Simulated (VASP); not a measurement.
# Te2Mo in VASP: notebook

Runs on Te2Mo. Level: r2SCAN. Tasks: single point.

Program: VASP 6.6.1. These are calculated values, not measurements. Logs are shortened: lines on timing, memory, paths and dates and some standing lists are left out, and cuts for length are marked.

### Step 1. The cell of the first run

The cell holds a slab with vacuum, 3 atoms: a = 3.455 Å, b = 3.455 Å, c = 31.534 Å, α = 90.00°, β = 90.00°, γ = 120.00°.

### Step 2. Single point, r2SCAN (strain -3.0%)

File POSCAR:

```
Te2Mo
1.0
    3.4545206481      0.0000000000      0.0000000000
   -1.7272603240      2.9917026392      0.0000000000
    0.0000000000      0.0000000000     31.5341825584
Mo Te
1 2
Direct
    0.3333333333      0.6666666667      0.2854045759
    0.6666666667      0.3333333333      0.3434055436
    0.6666666667      0.3333333333      0.2274036083
```

File INCAR.step1:

```
PREC     = Accurate       # precision mode
ENCUT    = 520            # plane-wave cutoff, eV
ISMEAR   = 0              # smearing method
SIGMA    = 0.01           # smearing width, eV
LREAL    = False          # projectors in reciprocal space
LASPH    = True           # aspherical terms in the spheres
NELM     = 80             # most SCF steps
LDIPOL   = True         
IDIPOL   = 3            
DIPOL    = 0.5 0.5 0.285
NBANDS   = 20             # bands
GGA      = PE             # functional
ALGO     = Normal         # electronic algorithm
EDIFF    = 1E-4           # SCF threshold, eV
LWAVE    = True           # write WAVECAR
LCHARG   = False          # write CHGCAR
```

File INCAR.step2:

```
PREC     = Accurate       # precision mode
ENCUT    = 520            # plane-wave cutoff, eV
EDIFF    = 1E-7           # SCF threshold, eV
ISMEAR   = 0              # smearing method
SIGMA    = 0.01           # smearing width, eV
LREAL    = False          # projectors in reciprocal space
LASPH    = True           # aspherical terms in the spheres
NELM     = 80             # most SCF steps
ALGO     = Normal         # electronic algorithm
ISIF     = 2              # what is computed and relaxed
LWAVE    = False          # write WAVECAR
LCHARG   = False          # write CHGCAR
LDIPOL   = True         
IDIPOL   = 3            
DIPOL    = 0.5 0.5 0.285
METAGGA  = R2SCAN         # meta-GGA
LMIXTAU  = True         
NBANDS   = 20             # bands
ISTART   = 1
```

File KPOINTS:

```
regular mesh
0
Gamma
  12 12 1
```

Potentials or basis: VASP PAW PBE potentials, release 64 (Mo_sv, Te).

Run with:

```sh
$ cat potpaw_PBE.64/Mo_sv/POTCAR potpaw_PBE.64/Te/POTCAR > POTCAR
$ cp INCAR.step1 INCAR
$ mpirun -np 1 vasp_std > vasp.out
$ cp INCAR.step2 INCAR
$ mpirun -np 1 vasp_std > vasp.out
```

OUTCAR:

```text
PREC = Accurate
   ENCUT = 520
   EDIFF = 1E-7
   ISMEAR = 0
   LREAL = False
   LASPH = True
   NELM = 80
   ISIF = 2
   METAGGA = R2SCAN
   ISTART = 1

 ion  position               nearest neighbor table
   1  0.333  0.667  0.285-   3 2.71   3 2.71   3 2.71   2 2.71   2 2.71   2 2.71
   2  0.667  0.333  0.343-   1 2.71   1 2.71   1 2.71   3 3.66
   3  0.667  0.333  0.227-   1 2.71   1 2.71   1 2.71   2 3.66

  LATTYP: Found a hexagonal cell.
 ALAT       =     3.4545206481
 C/A-ratio  =     9.1283815529

  Lattice vectors:

 A1 = (   3.4545206481,   0.0000000000,   0.0000000000)
 A2 = (  -1.7272603240,   2.9917026392,   0.0000000000)
 A3 = (   0.0000000000,   0.0000000000,  31.5341825584)

Analysis of symmetry for initial positions (statically):
=====================================================================
 Subroutine PRICEL returns:
 Original cell was already a primitive cell.

 Routine SETGRP: Setting up the symmetry group for a
 hexagonal supercell.

 Subroutine GETGRP returns: Found 12 space group operations
 (whereof  6 operations were pure point group operations)
 out of a pool of 24 trial point group operations.

The static configuration has the point symmetry C_3v.
 The point group associated with its full space group is D_3h.

Analysis of symmetry for dynamics (positions and initial velocities):
=====================================================================
 Subroutine PRICEL returns:
 Original cell was already a primitive cell.

 Routine SETGRP: Setting up the symmetry group for a
 hexagonal supercell.

 Subroutine GETGRP returns: Found 12 space group operations
 (whereof  6 operations were pure point group operations)
 out of a pool of 24 trial point group operations.

The dynamic configuration has the point symmetry C_3v.
 The point group associated with its full space group is D_3h.

 Subroutine INISYM returns: Found 12 space group operations
 (whereof  6 operations are pure point group operations),
 and found     1 'primitive' translations

----------------------------------------------------------------------------------------

                                     Primitive cell

  volume of cell :     325.9026

  direct lattice vectors                    reciprocal lattice vectors
     3.454520648  0.000000000  0.000000000     0.289475763  0.167128910  0.000000000
    -1.727260324  2.991702639  0.000000000     0.000000000  0.334257819  0.000000000
     0.000000000  0.000000000 31.534182558     0.000000000  0.000000000  0.031711620

[... 85 lines left out ...]
   ISIF   =      2    stress and relaxation
   ISYM   =      2    0-nonsym 1-usesym 2-fastsym
   POTIM  = 0.5000    time-step for ionic-motion
   TEBEG  =    0.0;   TEEND  =   0.0 temperature during run
   PSTRESS=    0.0 pullay stress
   NELECT =      26.0000    total number of electrons
   NUPDOWN=      -1.0000    fix difference up-down
   EMIN   =  10.00;   EMAX   =-10.00  energy-range for DOS
   EFERMI =   0.00;   METHOD = LEGACY
   ISMEAR =     0;   SIGMA  =   0.01  broadening in eV -4-tet -1-fermi 0-gaus
   EFERMI_NEDOS =   21; number of points for ismear=-14 and -15
   IALGO  =     38    algorithm
   IMIX   =      4    mixing-type and parameters
     AMIX     =   0.40;   BMIX     =  1.00
     AMIX_MAG =   1.60;   BMIX_MAG =  1.00
  volume/ion in A,a.u.               =     108.63       733.10
  Fermi-wavevector in a.u.,A,eV,Ry     =   0.704753  1.331789  6.757690  0.496676
  Thomas-Fermi vector in A             =   1.790079
   LORBIT       =      0    0 simple, 1 ext, 2 COOP (PROOUT), +10 PAW based schemes
   METAGGA = R2SCAN    functional components
   LHFCALC =     F    Hartree Fock is set to
   AEXX    =    0.0000 exact exchange contribution
   IVDW    =     0    specifies the selected vdW correction
   LEPSILON=     F    determine dielectric tensor
   LRPA    =     F    only Hartree local field effects (RPA)
 non-spin polarized calculation
 Gauss-broadening in eV      SIGMA  =   0.01
  energy-cutoff  :      520.00
  volume of cell :      325.90
 maximum number of plane-waves:      8845
 NGX is ok and might be reduce to    28
   NGX = 13   NGY = 13   NGZ =117

 dipolmoment           0.000000      0.000000      0.000000 electrons x Angstroem

 number of electron      25.9999999 magnetization

 dipolmoment           0.000000      0.000000     -0.000001 electrons x Angstroem

 Free energy of the ion-electron system (eV)
  ---------------------------------------------------
  ext. energy  EPLUGINS =         0.00000000
  ---------------------------------------------------
  free energy    TOTEN  =       -77.69885687 eV

  energy without entropy =      -77.69885687  energy(sigma->0) =      -77.69885687

 E-fermi :  -1.8904     XC(G=0):  -2.7619

 val. band max:       -1.9752820184   @ k =   0.3333   0.3333   0.0000
 cond. band min:      -0.6308026483   @ k =   0.2500   0.1667   0.0000
 fundamental gap:      1.3444793700
 Fermi energy:        -1.8903683078

 k-point     1 :       0.0000    0.0000    0.0000
  band No.  band energies     occupation
      1     -64.5549      2.00000
      2     -38.0410      2.00000
      3     -37.8523      2.00000
      4     -37.8523      2.00000
      5     -15.4299      2.00000
      6     -14.4440      2.00000
[... 426 lines left out ...]
     19       3.5365      0.00000
     20       5.8151      0.00000

------------------------ aborting loop because EDIFF is reached ----------------------------------------

 vacuum level on the upper side and lower side of the slab       (xc-potential included)        -0.011        -0.011

  FORCE on cell =-STRESS in cart. coord.  units (eV):
  Direction    XX          YY          ZZ          XY          YZ          ZX
  --------------------------------------------------------------------------------------
  -------------------------------------------------------------------------------------
  Total        2.4056440      2.4056440      0.0910392      0.0000000     -0.0000000      0.0000000
  in kB       11.8264431     11.8264431      0.4475599      0.0000000     -0.0000000      0.0000000
  external PRESSURE =       8.0334820 kB  Pullay stress =       0.0000000 kB

 VOLUME and BASIS-vectors are now :
 -----------------------------------------------------------------------------
  energy-cutoff  :      520.00
  volume of cell :      325.90
      direct lattice vectors                 reciprocal lattice vectors
     3.454520648  0.000000000  0.000000000     0.289475763  0.167128910  0.000000000
    -1.727260324  2.991702639  0.000000000     0.000000000  0.334257819  0.000000000
     0.000000000  0.000000000 31.534182558     0.000000000  0.000000000  0.031711620

 POSITION                                       TOTAL-FORCE (eV/Angst)
 -----------------------------------------------------------------------------------
     -0.00000      1.99447      9.00000         0.000000      0.000000     -0.000000
      1.72726      0.99723     10.82901        -0.000000     -0.000000      0.027775
      1.72726      0.99723      7.17099         0.000000     -0.000000     -0.027775
 -----------------------------------------------------------------------------------
    total drift:                                0.000001     -0.000001     -0.000019

  FREE ENERGIE OF THE ION-ELECTRON SYSTEM (eV)
  ---------------------------------------------------
  free  energy   TOTEN  =       -77.6988568739 eV

  energy  without entropy=      -77.6988568739  energy(sigma->0) =      -77.69885687

 vacuum level on the upper side and lower side of the slab         2.946         2.947
```

OSZICAR.step1:

```text
N       E                     dE             d eps       ncg     rms          rms(c)
DAV:   1     0.128645447253E+03    0.12865E+03   -0.12104E+04  1064   0.946E+02
DAV:   2    -0.790511972927E+01   -0.13655E+03   -0.13279E+03  1080   0.184E+02
DAV:   3    -0.183730144017E+02   -0.10468E+02   -0.10368E+02  1060   0.446E+01
DAV:   4    -0.186155813628E+02   -0.24257E+00   -0.24150E+00  1068   0.688E+00
DAV:   5    -0.186186588809E+02   -0.30775E-02   -0.30774E-02  1040   0.845E-01    0.159E+01
DAV:   6    -0.181958782323E+02    0.42278E+00   -0.33897E+00   804   0.106E+01    0.615E+00
DAV:   7    -0.182158574579E+02   -0.19979E-01   -0.38269E+00   824   0.876E+00    0.438E+00
DAV:   8    -0.179645073842E+02    0.25135E+00   -0.12845E+00   816   0.560E+00    0.140E+00
DAV:   9    -0.179682538406E+02   -0.37465E-02   -0.86979E-02   960   0.153E+00    0.911E-01
DAV:  10    -0.179613650759E+02    0.68888E-02   -0.31570E-02   868   0.100E+00    0.198E-01
DAV:  11    -0.179610100863E+02    0.35499E-03   -0.11899E-03  1012   0.197E-01    0.103E-01
DAV:  12    -0.179611768368E+02   -0.16675E-03   -0.27334E-04   652   0.750E-02    0.545E-02
DAV:  13    -0.179611409685E+02    0.35868E-04   -0.43387E-04   852   0.995E-02
   1 F= -.17961141E+02 E0= -.17961141E+02  d E =-.539308E-44
```

It took 7.5 min on 1 thread of Intel Xeon 6975P-C (Granite Rapids), shared host; peak memory 0.55 GiB.

Results:

```
Free energy            : -77.6989 eV
Largest force          : 0.028 eV/Å
Band gap on the k mesh : 1.34 eV, indirect (least direct gap 1.40 eV)
```

Forces on the atoms (eV/Å):
```
Mo   0.000  0.000  0.000
Te   0.000  0.000  0.028
Te   0.000  0.000 -0.028
```

Caveat: the cell differs from its parent crystal (strain -3.0%); the PAW data sets were made with another functional, which shifts forces and pressure a little; spin-orbit coupling is left out, which moves the levels of the heavy elements.

### Step 3. Single point, r2SCAN (strain -2.5%)

File POSCAR:

```
Te2Mo
1.0
    3.4723274556      0.0000000000      0.0000000000
   -1.7361637278      3.0071237868      0.0000000000
    0.0000000000      0.0000000000     31.5341825584
Mo Te
1 2
Direct
    0.3333333333      0.6666666667      0.2854045759
    0.6666666667      0.3333333333      0.3431823707
    0.6666666667      0.3333333333      0.2276267811
```

Edit INCAR.step1 of step 2 so:

```diff
@@ -6,3 +6,3 @@
 LASPH    = True           # aspherical terms in the spheres
-NELM     = 80             # most SCF steps
+NELM     = 60             # most SCF steps
 LDIPOL   = True
```

Edit INCAR.step2 of step 2 so:

```diff
@@ -2,3 +2,3 @@
 ENCUT    = 520            # plane-wave cutoff, eV
-EDIFF    = 1E-7           # SCF threshold, eV
+EDIFF    = 1E-6           # SCF threshold, eV
 ISMEAR   = 0              # smearing method
@@ -7,3 +7,3 @@
 LASPH    = True           # aspherical terms in the spheres
-NELM     = 80             # most SCF steps
+NELM     = 60             # most SCF steps
 ALGO     = Normal         # electronic algorithm
```

File KPOINTS:

```
Automatic mesh
0
Gamma
  12 12 1
```

Potentials or basis: VASP PAW PBE potentials, release 64 (Mo_sv, Te).

Run with:

```sh
$ cat potpaw_PBE.64/Mo_sv/POTCAR potpaw_PBE.64/Te/POTCAR > POTCAR
$ cp INCAR.step1 INCAR
$ mpirun -np 1 vasp_std > vasp.out
$ cp INCAR.step2 INCAR
$ mpirun -np 1 vasp_std > vasp.out
```

Wall time 8 min (1 thread of Intel Xeon 6975P-C (Granite Rapids), shared host); peak memory 0.55 GiB.

The run converged. Its results:

```
Free energy            : -77.7212 eV
Largest force          : 0.030 eV/Å
Band gap on the k mesh : 1.35 eV, direct
```

Forces on the atoms (eV/Å):
```
Mo   0.000  0.000  0.000
Te   0.000  0.000  0.030
Te   0.000  0.000 -0.030
```

Levels at points of the mesh, in eV from the valence-band top:
```tsv
k point	band 9	band 10	band 11	band 12	band 13	band 14	band 15	band 16	band 17	band 18
(0.00, 0.00, 0.00)	-1.69	-1.69	-0.88	-0.88	-0.68	3.44	3.44	3.74	3.74	4.68
(0.50, 0.00, 0.00)	-3.59	-2.45	-1.94	-0.86	-0.24	1.66	1.97	3.58	3.95	4.35
```

Caveat: the cell differs from its parent crystal (strain -2.5%); the PAW data sets were made with another functional, which shifts forces and pressure a little; spin-orbit coupling is left out, which moves the levels of the heavy elements.
